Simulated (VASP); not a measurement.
SnH: single point with PBE

The system is SnH.

```
Sn H
1.0
     3.74259    0.00000    0.00000
     0.00000    3.74259    0.00000
     0.00000    0.00000    4.72909
Sn H
2 2
Direct
  0.00000 0.50000 0.23510
  0.50000 0.00000 0.76490
  0.00000 0.00000 0.00000
  0.50000 0.50000 0.00000
```

```json
{
  "Program": "VASP 6.6.1",
  "Task": "single point",
  "Functional": "PBE",
  "Potentials or basis": "VASP PAW PBE potentials, release 64 (Sn_d, H)",
  "Cutoff": "520 eV",
  "k mesh": "6 × 6 × 4",
  "Occupations": "gaussian, width 0.1 eV",
  "Spin": "no spin polarisation",
  "Dipole correction": "no",
  "Further INCAR settings": "ALGO = Normal; EDIFF = 1e-06; NBANDS = 23"
}
```

```yaml
Pressure: 2.7 GPa
Largest_force: 1.188 eV/Å
Band_gap_on_the_k_mesh: zero (bands 15 and 16 overlap by 3.96 eV)
```

Forces in eV/Å, atoms in the order of the input:
```
Sn   0.000  0.000  1.188
Sn   0.000  0.000 -1.188
H    0.000  0.000  0.000
H    0.000  0.000  0.000
```

Stress tensor (GPa, compression positive):
```
2.77 0.00 0.00
0.00 2.77 0.00
0.00 0.00 2.60
```

Levels at points of the mesh, in eV from the Fermi level:
| k point | band 13 | band 14 | band 15 | band 16 | band 17 | band 18 |
| --- | --- | --- | --- | --- | --- | --- |
| (0.00, 0.00, 0.00) | -4.42 | -3.00 | -0.08 | -0.08 | 3.22 | 5.47 |
| (0.50, 0.00, 0.00) | -2.78 | -2.78 | -0.35 | -0.35 | 2.54 | 2.54 |
| (0.50, 0.50, 0.00) | -6.37 | -6.37 | 1.04 | 1.04 | 1.56 | 1.56 |
| (0.00, 0.00, 0.50) | -2.95 | 0.75 | 1.09 | 1.09 | 1.45 | 2.58 |
| (0.50, 0.00, 0.50) | -5.25 | -5.25 | 1.90 | 1.90 | 2.91 | 2.91 |
| (0.50, 0.50, 0.50) | -6.05 | -6.05 | -1.69 | -1.69 | -1.12 | -1.12 |

Run time: 21 s on 1 thread of AMD EPYC 9R45 96-Core Processor (Zen 5), with other jobs on the host, peak memory 0.16 GiB.

Caveat: spin-orbit coupling is left out, which moves the levels of the heavy elements; forces of over 1 eV/Å act on the atoms, so gaps and moduli don't describe the material at rest.
